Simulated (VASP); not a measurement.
Set up this calculation in VASP 6.6.1, as the native input.

```yaml
Task: single point
Functional: PBE
Potentials_or_basis: VASP PAW PBE potentials, release 64 (Na_pv)
Cutoff: 400 eV
k_mesh: 1 × 1 × 1
Occupations: gaussian, width 0.005 eV
Spin: collinear spin
Starting_moments: "[1.0] μB"
Dipole_correction: no
Further_INCAR_settings: ALGO = Normal; EDIFF = 1e-06; NBANDS = 14; ISYM = 0; NELMDL = -8
```

The structure of Na lies in POSCAR:

```
Na
1.0
   15.0000000000      0.0000000000      0.0000000000
    0.0000000000     15.5000000000      0.0000000000
    0.0000000000      0.0000000000     16.0000000000
Na
1
Direct
    0.5000000000      0.5000000000      0.5000000000
```

The input as run:

INCAR

```
SYSTEM = Na
PREC = Accurate
ENCUT = 400
EDIFF = 1E-6
ISMEAR = 0
SIGMA = 0.005
LREAL = .False.
LASPH = .True.
NELM = 200
ALGO = Normal
ISIF = 2
LWAVE = .False.
LCHARG = .False.
ISPIN = 2
MAGMOM = 1
LORBIT = 11
GGA = PE
NBANDS = 14
ISYM = 0
GGA_COMPAT = .False.
NELMDL = -8
```

KPOINTS

```
Automatic mesh
0
Gamma
  1 1 1
  0 0 0
```

Potentials or basis: VASP PAW PBE potentials, release 64 (Na_pv).

Launch:

```sh
$ cat potpaw_PBE.64/Na_pv/POTCAR > POTCAR
$ mpirun -np 1 vasp_gam > vasp.out
```

It gave:

The gap between the frontier levels is 1.64 eV. The net moment is 1.00 μB per cell, the site moments are Na +0.11 μB and the valence electrons inside the program's atomic spheres are Na 6.05.

It took 13 min on 1 thread of Intel(R) Xeon(R) Processor (Emerald Rapids), on a shared host, peak memory 2.4 GiB.
